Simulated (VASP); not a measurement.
# Mo in VASP: single point with PBE

Aim: the single point of Mo with PBE.

All numbers are computed with VASP 6.6.1; they aren't measurements. Logs are shortened: lines on timing, memory, paths and dates and some standing lists are left out, and cuts for length are marked.

### 1 The cell of the first run

The cell holds a slab with vacuum, 4 atoms: a = 3.064 Å, b = 3.064 Å, c = 25.657 Å, α = 90.00°, β = 90.00°, γ = 90.00°.

### 2 Single point, PBE

The input, INCAR:

```
  ALGO = Normal
  DIPOL = 0.5 0.5 0.658
  EDIFF = 1E-6
  ENCUT = 400
  GGA = PE
  GGA_COMPAT = F
  IDIPOL = 3
  ISIF = 2
  ISMEAR = 1
  LASPH = T
  LCHARG = F
  LDIPOL = T
  LREAL = F
  LWAVE = F
  NBANDS = 36
  NELM = 120
  NELMDL = -8
  PREC = Accurate
  SIGMA = 0.1
```

The input, KPOINTS:

```
k-points
0
Gamma
  12 12 1
```

The input, POSCAR:

```
Mo
1.0
    3.0636050654      0.0000000000      0.0000000000
    0.0000000000      3.0636050654      0.0000000000
    0.0000000000      0.0000000000     25.6574416571
Mo
4
Direct
    0.0000000000      0.0000000000      0.5671472826
    0.5000000000      0.5000000000      0.6248450872
    1.0000000000      0.0000000000      0.6911994239
    0.5000000000      0.5000000000      0.7476431870
```

Potentials or basis: VASP PAW PBE potentials, release 64 (Mo_sv).

Run with:

```bash
$ cat potpaw_PBE.64/Mo_sv/POTCAR > POTCAR
$ mpirun -np 1 vasp_std > vasp.out
```

OUTCAR:

```text
EDIFF = 1E-6
   ENCUT = 400
   GGA = PE
   ISIF = 2
   ISMEAR = 1
   LASPH = T
   LREAL = F
   NELM = 120
   NELMDL = -8
   PREC = Accurate

 ion  position               nearest neighbor table
   1  0.000  0.000  0.567-   2 2.62   2 2.62   2 2.62   2 2.62   3 3.18
   2  0.500  0.500  0.625-   1 2.62   1 2.62   1 2.62   1 2.62   3 2.76   3 2.76   3 2.76   3 2.76
                             4 3.15
   3  0.000  0.000  0.691-   4 2.61   4 2.61   4 2.61   4 2.61   2 2.76   2 2.76   2 2.76   2 2.76
                             1 3.18
   4  0.500  0.500  0.748-   3 2.61   3 2.61   3 2.61   3 2.61   2 3.15

  LATTYP: Found a simple tetragonal cell.
 ALAT       =     3.0636050654
 C/A-ratio  =     8.3749181469

  Lattice vectors:

 A1 = (   3.0636050654,   0.0000000000,   0.0000000000)
 A2 = (   0.0000000000,   3.0636050654,   0.0000000000)
 A3 = (   0.0000000000,   0.0000000000,  25.6574416571)

Analysis of symmetry for initial positions (statically):
=====================================================================
 Subroutine PRICEL returns:
 Original cell was already a primitive cell.

 Routine SETGRP: Setting up the symmetry group for a
 simple tetragonal supercell.

 Subroutine GETGRP returns: Found  8 space group operations
 (whereof  8 operations were pure point group operations)
 out of a pool of 16 trial point group operations.

The static configuration has the point symmetry C_4v.

Analysis of symmetry for dynamics (positions and initial velocities):
=====================================================================
 Subroutine PRICEL returns:
 Original cell was already a primitive cell.

 Routine SETGRP: Setting up the symmetry group for a
 simple tetragonal supercell.

 Subroutine GETGRP returns: Found  8 space group operations
 (whereof  8 operations were pure point group operations)
 out of a pool of 16 trial point group operations.

The dynamic configuration has the point symmetry C_4v.

 Subroutine INISYM returns: Found  8 space group operations
 (whereof  8 operations are pure point group operations),
 and found     1 'primitive' translations

----------------------------------------------------------------------------------------

                                     Primitive cell

  volume of cell :     240.8124

  direct lattice vectors                    reciprocal lattice vectors
     3.063605065  0.000000000  0.000000000     0.326412830  0.000000000  0.000000000
     0.000000000  3.063605065  0.000000000     0.000000000  0.326412830  0.000000000
[... 98 lines left out ...]
   TEBEG  =    0.0;   TEEND  =   0.0 temperature during run
   PSTRESS=    0.0 pullay stress
   NELECT =      56.0000    total number of electrons
   NUPDOWN=      -1.0000    fix difference up-down
   EMIN   =  10.00;   EMAX   =-10.00  energy-range for DOS
   EFERMI =   0.00;   METHOD = LEGACY
   ISMEAR =     1;   SIGMA  =   0.10  broadening in eV -4-tet -1-fermi 0-gaus
   EFERMI_NEDOS =   21; number of points for ismear=-14 and -15
   IALGO  =     38    algorithm
   IMIX   =      4    mixing-type and parameters
     AMIX     =   0.40;   BMIX     =  1.00
     AMIX_MAG =   1.60;   BMIX_MAG =  1.00
  volume/ion in A,a.u.               =      60.20       406.27
  Fermi-wavevector in a.u.,A,eV,Ry     =   1.006726  1.902436 13.789462  1.013497
  Thomas-Fermi vector in A             =   2.139486
   LORBIT       =      0    0 simple, 1 ext, 2 COOP (PROOUT), +10 PAW based schemes
   GGA     = PE    functional components
   LHFCALC =     F    Hartree Fock is set to
   AEXX    =    0.0000 exact exchange contribution
   IVDW    =     0    specifies the selected vdW correction
   LEPSILON=     F    determine dielectric tensor
   LRPA    =     F    only Hartree local field effects (RPA)
 non-spin polarized calculation
 Methfessel and Paxton  Order N= 1 SIGMA  =   0.10
  energy-cutoff  :      400.00
  volume of cell :      240.81
 maximum number of plane-waves:      4408
 NGX is ok and might be reduce to    20

 dipolmoment           0.000000      0.000000      0.000101 electrons x Angstroem

 number of electron      56.0000014 magnetization

 dipolmoment           0.000000      0.000000     -0.000281 electrons x Angstroem

 Free energy of the ion-electron system (eV)
  ---------------------------------------------------
  ext. energy  EPLUGINS =         0.00000000
  ---------------------------------------------------
  free energy    TOTEN  =       -39.81027366 eV

  energy without entropy =      -39.81000499  energy(sigma->0) =      -39.81018410

 E-fermi :   0.3941     XC(G=0):  -4.3108

 val. band max:        0.3932556145   @ k =   0.0833   0.0000   0.0000
 cond. band min:       0.4039854359   @ k =   0.4167   0.1667   0.0000
 fundamental gap:      0.0107298214
 Fermi energy:         0.3940950070

 k-point     1 :       0.0000    0.0000    0.0000
  band No.  band energies     occupation
      1     -60.4861      2.00000
      2     -60.3210      2.00000
      3     -59.9829      2.00000
      4     -59.9355      2.00000
      5     -34.8330      2.00000
      6     -34.6531      2.00000
[... 925 lines left out ...]
     35       3.3716      0.00000
     36       3.5548      0.00000

 [... further k-points ...]

------------------------ aborting loop because EDIFF is reached ----------------------------------------

 vacuum level on the upper side and lower side of the slab       (xc-potential included)        -0.011        -0.006

  FORCE on cell =-STRESS in cart. coord.  units (eV):
  Direction    XX          YY          ZZ          XY          YZ          ZX
  --------------------------------------------------------------------------------------
  -------------------------------------------------------------------------------------
  Total        0.3723880      0.3723880     -0.7552110      0.0000000     -0.0000000      0.0000000
  in kB        2.4775778      2.4775778     -5.0245824      0.0000000     -0.0000000      0.0000000
  external PRESSURE =      -0.0231423 kB  Pullay stress =       0.0000000 kB

 VOLUME and BASIS-vectors are now :
 -----------------------------------------------------------------------------
  energy-cutoff  :      400.00
  volume of cell :      240.81
      direct lattice vectors                 reciprocal lattice vectors
     3.063605065  0.000000000  0.000000000     0.326412830  0.000000000  0.000000000
     0.000000000  3.063605065  0.000000000     0.000000000  0.326412830  0.000000000
     0.000000000  0.000000000 25.657441657     0.000000000  0.000000000  0.038975047

 POSITION                                       TOTAL-FORCE (eV/Angst)
 -----------------------------------------------------------------------------------
      0.00000      0.00000     14.55155         0.000000     -0.000000      0.283577
      1.53180      1.53180     16.03193         0.000000      0.000000     -0.317310
      0.00000      0.00000     17.73441         0.000000      0.000000      0.012392
      1.53180      1.53180     19.18261         0.000000     -0.000000      0.021341
 -----------------------------------------------------------------------------------
    total drift:                                0.000000      0.000000     -0.000088

  FREE ENERGIE OF THE ION-ELECTRON SYSTEM (eV)
  ---------------------------------------------------
  free  energy   TOTEN  =       -39.8102736565 eV

  energy  without entropy=      -39.8100049860  energy(sigma->0) =      -39.81018410

 vacuum level on the upper side and lower side of the slab         4.259         4.265
```

stdout:

```text
POSCAR found type information on POSCAR Mo
 POSCAR found :  1 types and       4 ions
 scaLAPACK will be used
 LDA part: xc-table for (Slater+PW92), standard interpolation
 POSCAR, INCAR and KPOINTS ok, starting setup
 FFT: planning ... GRIDC
 FFT: planning ... GRID_SOFT
 FFT: planning ... GRID
 WAVECAR not read
 entering main loop
```

Run time: 4.5 min. Hardware: 1 thread of Intel Xeon (Emerald Rapids), shared host; peak memory 0.31 GiB.

What came out:

* Free energy: -39.8103 eV
* Largest force: 0.317 eV/Å
* Band gap on the k mesh: zero (bands 28 and 29 overlap by 2.18 eV)

Forces in eV/Å, atoms in the order of the input:
```
Mo   0.000  0.000  0.284
Mo   0.000  0.000 -0.317
Mo   0.000  0.000  0.012
Mo   0.000  0.000  0.021
```

Levels at points of the mesh, in eV from the Fermi level:
```tsv
k point	band 25	band 26	band 27	band 28	band 29	band 30	band 31	band 32
(0.00, 0.00, 0.00)	-0.77	-0.44	-0.20	-0.20	-0.18	0.06	0.53	1.07
(0.50, 0.00, 0.00)	-0.86	-0.84	-0.23	-0.23	0.82	0.91	1.31	1.39
(0.50, 0.50, 0.00)	-0.84	-0.84	1.92	1.92	1.96	1.96	2.65	2.67
```
